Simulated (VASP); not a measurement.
# AlRu (P4mm) in VASP: a series of runs

The runs below take AlRu through single point, with r2SCAN.

Everything below comes from runs of VASP 6.6.1. Logs are shortened: lines on timing, memory, paths and dates and some standing lists are left out, and cuts for length are marked.

## 1. The cell of the first run

Symmetry: P4mm, No. 99, tetragonal system. The conventional cell has a = 2.992 Å, b = 2.992 Å, c = 2.992 Å, α = 90.00°, β = 90.00°, γ = 90.00°. Within 3.0 Å of Al (site symmetry 4mm) lie 8 Ru at 2.30 to 2.98 Å and 6 Al at 2.99 Å. Within 3.0 Å of Ru (site symmetry 4mm) lie 8 Al at 2.30 to 2.98 Å and 6 Ru at 2.99 Å.

## 2. Single point, r2SCAN (atom 1 (Al) moved by (+0.000, -0.600) A along [1 1 0] and z)

The input, POSCAR:

```
AlRu
1.0
    2.9916000000      0.0000000000      0.0000000000
    0.0000000000      2.9916000000      0.0000000000
    0.0000000000      0.0000000000      2.9916000000
Al Ru
1 1
Direct
    0.0000000000      0.0000000000     -0.2005615724
    0.5000000000      0.5000000000      0.5000000000
```

The input, INCAR.step1:

```
  ALGO = Normal
  EDIFF = 1E-4
  ENCUT = 520
  GGA = PE
  ISMEAR = 0
  LASPH = T
  LCHARG = F
  LREAL = F
  LWAVE = T
  NBANDS = 16
  NELM = 60
  PREC = Accurate
  SIGMA = 0.15
```

The input, INCAR.step2:

```
  ALGO = Normal
  EDIFF = 1E-7
  ENCUT = 520
  ISIF = 2
  ISMEAR = 0
  ISTART = 1
  LASPH = T
  LCHARG = T
  LELF = T
  LMIXTAU = T
  LREAL = F
  LVHAR = T
  LWAVE = F
  METAGGA = R2SCAN
  NBANDS = 16
  NELM = 60
  PREC = Accurate
  SIGMA = 0.15
```

The input, KPOINTS:

```
k-points
0
Gamma
  16 16 16
```

Potentials or basis: VASP PAW PBE potentials, release 64 (Al, Ru_pv).

On the command line:

```console
cat potpaw_PBE.64/Al/POTCAR potpaw_PBE.64/Ru_pv/POTCAR > POTCAR
cp INCAR.step1 INCAR
mpirun -np 1 vasp_std > vasp.out
cp INCAR.step2 INCAR
mpirun -np 1 vasp_std > vasp.out
```

OUTCAR:

```text
EDIFF = 1E-7
   ENCUT = 520
   ISIF = 2
   ISMEAR = 0
   ISTART = 1
   LASPH = T
   LREAL = F
   METAGGA = R2SCAN
   NELM = 60
   PREC = Accurate

 ion  position               nearest neighbor table
   1  0.000  0.000  0.799-   2 2.30   2 2.30   2 2.30   2 2.30   2 2.98   2 2.98   2 2.98   2 2.98

   2  0.500  0.500  0.500-   1 2.30   1 2.30   1 2.30   1 2.30   1 2.98   1 2.98   1 2.98   1 2.98

  LATTYP: Found a simple cubic cell.
 ALAT       =     2.9916000000

  Lattice vectors:

 A1 = (   2.9916000000,   0.0000000000,   0.0000000000)
 A2 = (   0.0000000000,   2.9916000000,   0.0000000000)
 A3 = (   0.0000000000,   0.0000000000,   2.9916000000)

Analysis of symmetry for initial positions (statically):
=====================================================================
 Subroutine PRICEL returns:
 Original cell was already a primitive cell.

 Routine SETGRP: Setting up the symmetry group for a
 simple cubic supercell.

 Subroutine GETGRP returns: Found  8 space group operations
 (whereof  8 operations were pure point group operations)
 out of a pool of 48 trial point group operations.

The static configuration has the point symmetry C_4v.

Analysis of symmetry for dynamics (positions and initial velocities):
=====================================================================
 Subroutine PRICEL returns:
 Original cell was already a primitive cell.

 Routine SETGRP: Setting up the symmetry group for a
 simple cubic supercell.

 Subroutine GETGRP returns: Found  8 space group operations
 (whereof  8 operations were pure point group operations)
 out of a pool of 48 trial point group operations.

The dynamic configuration has the point symmetry C_4v.

 Subroutine INISYM returns: Found  8 space group operations
 (whereof  8 operations are pure point group operations),
 and found     1 'primitive' translations

----------------------------------------------------------------------------------------

                                     Primitive cell

  volume of cell :      26.7738

  direct lattice vectors                    reciprocal lattice vectors
     2.991600000  0.000000000  0.000000000     0.334269287  0.000000000  0.000000000
     0.000000000  2.991600000  0.000000000     0.000000000  0.334269287  0.000000000
     0.000000000  0.000000000  2.991600000     0.000000000  0.000000000  0.334269287

  length of vectors
     2.991600000  2.991600000  2.991600000     0.334269287  0.334269287  0.334269287

  position of ions in fractional coordinates (direct lattice)
     0.000000000  0.000000000  0.799438428
     0.500000000  0.500000000  0.500000000

  ion indices of the primitive-cell ions
   primitive index   ion index
                 1           1
                 2           2

----------------------------------------------------------------------------------------

 KPOINTS: k-points

Automatic generation of k-mesh.
 Grid dimensions read from file:
 generate k-points for:   16   16   16

 Generating k-lattice:

  Cartesian coordinates                     Fractional coordinates (reciprocal lattice)
     0.020891830  0.000000000  0.000000000     0.062500000  0.000000000  0.000000000
     0.000000000  0.020891830  0.000000000     0.000000000  0.062500000  0.000000000
     0.000000000  0.000000000  0.020891830     0.000000000  0.000000000  0.062500000

  Length of vectors
     0.020891830  0.020891830  0.020891830

  Shift w.r.t. Gamma in fractional coordinates (k-lattice)
     0.000000000  0.000000000  0.000000000

 Subroutine IBZKPT returns following result:
 ===========================================

 Found    405 irreducible k-points:

 Following reciprocal coordinates:
            Coordinates               Weight
  0.000000  0.000000  0.000000      1.000000
  0.062500  0.000000  0.000000      4.000000
  0.000000  0.000000  0.062500      2.000000
  0.125000  0.000000  0.000000      4.000000
  0.000000  0.000000  0.125000      2.000000
  0.187500  0.000000  0.000000      4.000000
[... 16 lines left out ...]
  0.187500  0.062500  0.000000      8.000000
  0.000000  0.187500  0.062500      8.000000
 [... further k-points ...]
   k-points           NKPTS =    405   k-points in BZ     NKDIM =    405   number of bands    NBANDS=     16
   number of dos      NEDOS =    301   number of ions     NIONS =      2
   total plane-waves  NPLWV =  13824
   dimension x,y,z NGX =    24 NGY =   24 NGZ =   24
   dimension x,y,z NGXF=    48 NGYF=   48 NGZF=   48
   ions per type =               1   1
   NGX,Y,Z   is equivalent  to a cutoff of  13.34, 13.34, 13.34 a.u.
   NGXF,Y,Z  is equivalent  to a cutoff of  26.67, 26.67, 26.67 a.u.
 SYSTEM =  unknown system
   PREC   = accura    normal or accurate (medium, high low for compatibility)
   ISTART =      1    job   : 0-new  1-cont  2-samecut
   ICHARG =      0    charge: 1-file 2-atom 10-const
   ISPIN  =      1    spin polarized calculation?
   LNONCOLLINEAR =      F non collinear calculations
   LSORBIT =      F    spin-orbit coupling
   LASPH  =      T    aspherical Exc in radial PAW
   ENCUT  =  520.0 eV  38.22 Ry    6.18 a.u.   5.56  5.56  5.56*2*pi/ulx,y,z
   NELM   =     60;   NELMIN=  2; NELMDL=  0     # of ELM steps
   EDIFF  = 0.1E-06   stopping-criterion for ELM
   LREAL  =      F    real-space projection
   EDIFFG = 0.1E-05   stopping-criterion for IOM
   NSW    =      0    number of steps for IOM
   IBRION =     -1    ionic relax: 0-MD 1-quasi-New 2-CG
   NFREE  =      0    steps in history (QN), initial steepest desc. (CG)
   ISIF   =      2    stress and relaxation
   ISYM   =      2    0-nonsym 1-usesym 2-fastsym
   POTIM  = 0.5000    time-step for ionic-motion
   TEBEG  =    0.0;   TEEND  =   0.0 temperature during run
   PSTRESS=    0.0 pullay stress
   NELECT =      17.0000    total number of electrons
   NUPDOWN=      -1.0000    fix difference up-down
   EMIN   =  10.00;   EMAX   =-10.00  energy-range for DOS
   EFERMI =   0.00;   METHOD = LEGACY
   ISMEAR =     0;   SIGMA  =   0.15  broadening in eV -4-tet -1-fermi 0-gaus
   EFERMI_NEDOS =   21; number of points for ismear=-14 and -15
   IALGO  =     38    algorithm
   IMIX   =      4    mixing-type and parameters
     AMIX     =   0.40;   BMIX     =  1.00
     AMIX_MAG =   1.60;   BMIX_MAG =  1.00
  volume/ion in A,a.u.               =      13.39        90.34
  Fermi-wavevector in a.u.,A,eV,Ry     =   1.407087  2.659009 26.938090  1.979894
  Thomas-Fermi vector in A             =   2.529382
   LORBIT       =      0    0 simple, 1 ext, 2 COOP (PROOUT), +10 PAW based schemes
   METAGGA = R2SCAN    functional components
   LHFCALC =     F    Hartree Fock is set to
   AEXX    =    0.0000 exact exchange contribution
   IVDW    =     0    specifies the selected vdW correction
   LEPSILON=     F    determine dielectric tensor
   LRPA    =     F    only Hartree local field effects (RPA)
 non-spin polarized calculation
 Gauss-broadening in eV      SIGMA  =   0.15
  energy-cutoff  :      520.00
  volume of cell :       26.77
 maximum number of plane-waves:       739
 NGX is ok and might be reduce to    24

 number of electron      16.9999995 magnetization

 Free energy of the ion-electron system (eV)
  ---------------------------------------------------
  ext. energy  EPLUGINS =         0.00000000
  ---------------------------------------------------
  free energy    TOTEN  =       -32.26994376 eV

  energy without entropy =      -32.25246623  energy(sigma->0) =      -32.26120499

 E-fermi :  10.4230     XC(G=0): -13.4872

 val. band max:       10.4187959955   @ k =   0.3125   0.1250   0.0625
 cond. band min:      10.4240415184   @ k =   0.5000   0.5000   0.0000
 fundamental gap:      0.0052455229
 Fermi energy:        10.4230224976

 k-point     1 :       0.0000    0.0000    0.0000
  band No.  band energies     occupation
      1     -32.5877      2.00000
      2     -32.5877      2.00000
      3     -32.4676      2.00000
      4       0.5030      2.00000
      5       6.3342      2.00000
      6       6.7386      2.00000
[... 8 lines left out ...]
     15      22.9764      0.00000
     16      25.9023      0.00000

 k-point     2 :       0.0625    0.0000    0.0000
  band No.  band energies     occupation
      1     -32.5973      2.00000
      2     -32.5869      2.00000
      3     -32.4667      2.00000
      4       0.5852      2.00000
      5       6.3658      2.00000
      6       6.7691      2.00000
[... 8 lines left out ...]
     15      23.0805      0.00000
     16      26.1279      0.00000

 k-point     3 :       0.0000    0.0000    0.0625
  band No.  band energies     occupation
      1     -32.5869      2.00000
      2     -32.5869      2.00000
      3     -32.4763      2.00000
      4       0.5775      2.00000
      5       6.3580      2.00000
      6       6.7662      2.00000
[... 8 lines left out ...]
     15      22.8107      0.00000
     16      26.0126      0.00000

 k-point     4 :       0.1250    0.0000    0.0000
  band No.  band energies     occupation
      1     -32.6245      2.00000
      2     -32.5848      2.00000
      3     -32.4643      2.00000
      4       0.8286      2.00000
      5       6.4472      2.00000
      6       6.8566      2.00000
[... 8 lines left out ...]
     15      23.2195      0.00000
     16      26.8997      0.00000
[... 324 lines left out ...]
 k-point    22 :       0.0625    0.0000    0.1250
  band No.  band energies     occupation
      1     -32.5944      2.00000
      2     -32.5841      2.00000
      3     -32.5000      2.00000
      4       0.8786      2.00000
      5       6.4580      2.00000
      6       6.8674      2.00000
[... 8 lines left out ...]
     15      23.5686      0.00000
     16      26.4812      0.00000

 k-point    23 :       0.1875    0.0625    0.0000
  band No.  band energies     occupation
      1     -32.6641      2.00000
      2     -32.5910      2.00000
      3     -32.4599      2.00000
      4       1.3006      2.00000
      5       6.5882      2.00000
      6       7.0074      2.00000
[... 8 lines left out ...]
     15      23.6111      0.00000
     16      27.9145      0.00000

 k-point    24 :       0.0000    0.1875    0.0625
  band No.  band energies     occupation
      1     -32.6641      2.00000
      2     -32.5809      2.00000
      3     -32.4693      2.00000
      4       1.2936      2.00000
      5       6.5588      2.00000
      6       7.0243      2.00000
[... 8 lines left out ...]
     15      23.4393      0.00000
     16      27.9117      0.00000

 [... further k-points ...]

------------------------ aborting loop because EDIFF is reached ----------------------------------------

  FORCE on cell =-STRESS in cart. coord.  units (eV):
  Direction    XX          YY          ZZ          XY          YZ          ZX
  --------------------------------------------------------------------------------------
  -------------------------------------------------------------------------------------
  Total        5.3940250      5.3940250      0.6712934      0.0000000      0.0000000      0.0000000
  in kB      322.7847176    322.7847176     40.1709749      0.0000000      0.0000000      0.0000000
  external PRESSURE =     228.5801367 kB  Pullay stress =       0.0000000 kB

 VOLUME and BASIS-vectors are now :
 -----------------------------------------------------------------------------
  energy-cutoff  :      520.00
  volume of cell :       26.77
      direct lattice vectors                 reciprocal lattice vectors
     2.991600000  0.000000000  0.000000000     0.334269287  0.000000000  0.000000000
     0.000000000  2.991600000  0.000000000     0.000000000  0.334269287  0.000000000
     0.000000000  0.000000000  2.991600000     0.000000000  0.000000000  0.334269287

 POSITION                                       TOTAL-FORCE (eV/Angst)
 -----------------------------------------------------------------------------------
      0.00000      0.00000      2.39160         0.000000      0.000000      4.182932
      1.49580      1.49580      1.49580        -0.000000     -0.000000     -4.182932
 -----------------------------------------------------------------------------------
    total drift:                                0.000000     -0.000000     -0.000194

  FREE ENERGIE OF THE ION-ELECTRON SYSTEM (eV)
  ---------------------------------------------------
  free  energy   TOTEN  =       -32.2699437598 eV

  energy  without entropy=      -32.2524662288  energy(sigma->0) =      -32.26120499
```

Run time: 2.1 min. Hardware: 1 thread of Intel Xeon 6975P-C (Granite Rapids), shared host; peak memory 0.28 GiB.

What came out:

```
Free energy            : -32.2699 eV
Pressure               : 22.9 GPa
Largest force          : 4.183 eV/Å
Band gap on the k mesh : zero (an odd number of electrons rules out a gap without spin polarisation)
```

Forces in eV/Å, atoms in the order of the input:
```
Al   0.000  0.000  4.183
Ru   0.000  0.000 -4.183
```

Caveat: the cell differs from its parent crystal (atom 1 (Al) moved by (+0.000, -0.600) A along [1 1 0] and z); the stress differs along the axes, from 4 to 32 GPa; the PAW data sets were made with another functional, which shifts forces and pressure a little.

## 3. Single point, r2SCAN (atom 1 (Al) moved by (+0.000, -0.300) A along [1 1 0] and z)

POSCAR: that of step 2 with these lines changed.

```diff
@@ -8,3 +8,3 @@
 Direct
-    0.0000000000      0.0000000000     -0.2005615724
+    0.0000000000      0.0000000000     -0.1002807862
     0.5000000000      0.5000000000      0.5000000000
```

The input, INCAR.step1:

```
  PREC = Accurate
  ENCUT = 520
  ISMEAR = 0
  SIGMA = 0.15
  LREAL = F
  LASPH = T
  NELM = 60
  NBANDS = 16
  GGA = PE
  ALGO = Normal
  EDIFF = 1E-4
  LWAVE = T
  LCHARG = F
```

The input, INCAR.step2:

```
  PREC = Accurate
  ENCUT = 520
  EDIFF = 1E-7
  ISMEAR = 0
  SIGMA = 0.15
  LREAL = F
  LASPH = T
  NELM = 60
  ALGO = Normal
  ISIF = 2
  LWAVE = F
  LCHARG = T
  METAGGA = R2SCAN
  LMIXTAU = T
  LELF = T
  LVHAR = T
  NBANDS = 16
  ISTART = 1
```

The input, KPOINTS:

```
Automatic mesh
0
Gamma
  16 16 16
```

Potentials or basis: VASP PAW PBE potentials, release 64 (Al, Ru_pv).

On the command line:

```console
cat potpaw_PBE.64/Al/POTCAR potpaw_PBE.64/Ru_pv/POTCAR > POTCAR
cp INCAR.step1 INCAR
mpirun -np 1 vasp_std > vasp.out
cp INCAR.step2 INCAR
mpirun -np 1 vasp_std > vasp.out
```

Run time: 2.3 min. Hardware: 1 thread of Intel Xeon 6975P-C (Granite Rapids), shared host; peak memory 0.28 GiB.

Results (log left out):

```
Free energy            : -33.2642 eV
Pressure               : 5.0 GPa
Largest force          : 2.321 eV/Å
Band gap on the k mesh : zero (an odd number of electrons rules out a gap without spin polarisation)
```

Forces in eV/Å, atoms in the order of the input:
```
Al   0.000  0.000  2.321
Ru   0.000  0.000 -2.321
```

Stress tensor (GPa, compression positive):
```
7.38 0.00 0.00
0.00 7.38 0.00
0.00 0.00 0.16
```

Levels at points of the mesh, in eV from the Fermi level:
```tsv
k point	band 6	band 7	band 8	band 9	band 10	band 11	band 12	band 13
(0.00, 0.00, 0.00)	-3.70	0.04	0.18	0.18	6.66	6.66	6.73	10.51
(0.50, 0.00, 0.00)	-2.87	-1.85	-1.61	0.40	2.48	7.85	10.51	11.90
(0.00, 0.00, 0.50)	-2.95	-1.64	-1.64	0.28	2.61	8.09	10.51	11.44
(0.50, 0.50, 0.00)	-1.87	-1.87	-0.65	-0.65	1.72	5.55	6.42	10.51
(0.00, 0.50, 0.50)	-1.43	-1.42	-1.21	-1.14	1.71	5.75	6.60	10.51
(0.50, 0.50, 0.50)	-4.82	1.82	1.82	3.04	4.22	4.22	4.56	9.11
```

Caveat: the cell differs from its parent crystal (atom 1 (Al) moved by (+0.000, -0.300) A along [1 1 0] and z); the stress differs along the axes, from 0 to 7 GPa; the PAW data sets were made with another functional, which shifts forces and pressure a little.
